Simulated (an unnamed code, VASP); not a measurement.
**ZrGa3: VASP beside the unnamed code**

```
Zr Ga
1.0
    -2.02444    2.02444    4.45010
     2.02444   -2.02444    4.45010
     2.02444    2.02444   -4.45010
Zr Ga
1 3
Direct
  0.00000 0.00000 0.00000
  0.50000 0.50000 0.00000
  0.75000 0.25000 0.50000
  0.25000 0.75000 0.50000
```

Change from the starting cell: volume scaled by 1.06.

Alike in both runs: task single point; functional LDA; k mesh 12 × 12 × 12; occupations fermi-dirac, width 0.03 eV; no spin polarisation.

```csv
,VASP,unnamed code
version,VASP 6.6.1,unnamed code
potentials or method,"VASP PAW LDA potentials, release 64 (Zr_sv, Ga_d), cutoff 520 eV","all-electron LAPW, scalar-relativistic"
```

VASP gave:

```
pressure (GPa)                                                : -9.8
traceless stress, the component that is largest in VASP (GPa) : 5.63
```

**Question.** What did the unnamed code give for the same quantities?

**Answer.** Pressure (GPa): -10.0; traceless stress, the component that is largest in VASP (GPa): 5.63.

LDA's correlation is that of Perdew and Zunger in VASP and of Perdew and Wang (1992) in the unnamed code. The unnamed code ran all-electron here, and VASP with PAW potentials.

Time and hardware:

- unnamed code: 74 s of wall time on 1 thread of an Intel Xeon 6975P-C (Granite Rapids), started by `dft run input.yaml --threads 1 --pin off --max-ram 4096MiB --backend cpu --events-out ev --progress --plain --runs-dir out`.

Each run was timed once on a host shared with other jobs, which can slow it. A run may also have computed things that aren't shown. The unnamed code was a development build. These times show the scale of the cost.
